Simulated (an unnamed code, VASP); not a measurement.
# Two plane-wave programs on SnS2

```
Sn S
1.0
     6.05892    0.00000    0.00000
     0.00000    6.32426    0.00000
     0.00000    0.00000   25.95394
Sn S
7 14
Direct
  0.00000 0.50000 0.30216
  0.00000 0.00000 0.35291
  0.00000 0.50000 0.43188
  0.00000 0.00000 0.50000
  0.00000 0.50000 0.56812
  0.00000 0.00000 0.64710
  0.00000 0.50000 0.69784
  0.79878 0.80477 0.27925
  0.20122 0.19523 0.27925
  0.74383 0.32210 0.36238
  0.25617 0.67790 0.36238
  0.76227 0.83097 0.42800
  0.23773 0.16903 0.42800
  0.75291 0.33175 0.50000
  0.24709 0.66825 0.50000
  0.76226 0.83097 0.57199
  0.23774 0.16903 0.57199
  0.74383 0.32210 0.63762
  0.25617 0.67790 0.63762
  0.79876 0.80476 0.72075
  0.20124 0.19524 0.72075
```

Alike in both runs: functional PBEsol; k mesh 5 × 4 × 1; occupations gaussian, width 0.05 eV; no spin polarisation.

The unnamed code relaxed the structure, and its values are those at the end. VASP's run is a single point on that final structure, the one shown.

|  | VASP | unnamed code |
| --- | --- | --- |
| version | VASP 6.6.1 | unnamed code |
| potentials or method | VASP PAW PBE potentials, release 64 (Sn_d, S) | scalar-relativistic, plane waves, PAW |
| plane-wave cutoff (eV) | 400 | 420 |
| valence electrons in the cell | 182 | 182 |

The unnamed code gave:

```
gap on the k mesh at the Fermi level (eV) : 1.33
least direct gap on the mesh (eV)         : 1.45
rms of the force components (eV/Å)        : 0.002
```

Question: Which values does VASP return?

Answer: gap on the k mesh at the Fermi level (eV): 1.34; least direct gap on the mesh (eV): 1.46; rms of the force components (eV/Å): 0.007.

VASP's potentials were made for PBE, not for PBEsol. The unnamed code's warnings: xc potential rough in thin density.

Run times:

|  | unnamed code | VASP |
| --- | --- | --- |
| wall time | 300 s | not given |
| run on | 2 threads | 1 core |
| processor | Intel Xeon 6975P-C (Granite Rapids) | virtual AMD Turin |
| launch command | `dft run input.yaml --threads 2 --pin off --max-ram 5120MiB --backend cpu --events-out ev --progress --plain --runs-dir out` | `mpirun -np 1 vasp_std > vasp.out` |

Each time is that of a single run on a shared host, so it is rough. The unnamed code's time covers its whole relaxation, of 8 steps. The unnamed code was a development build.
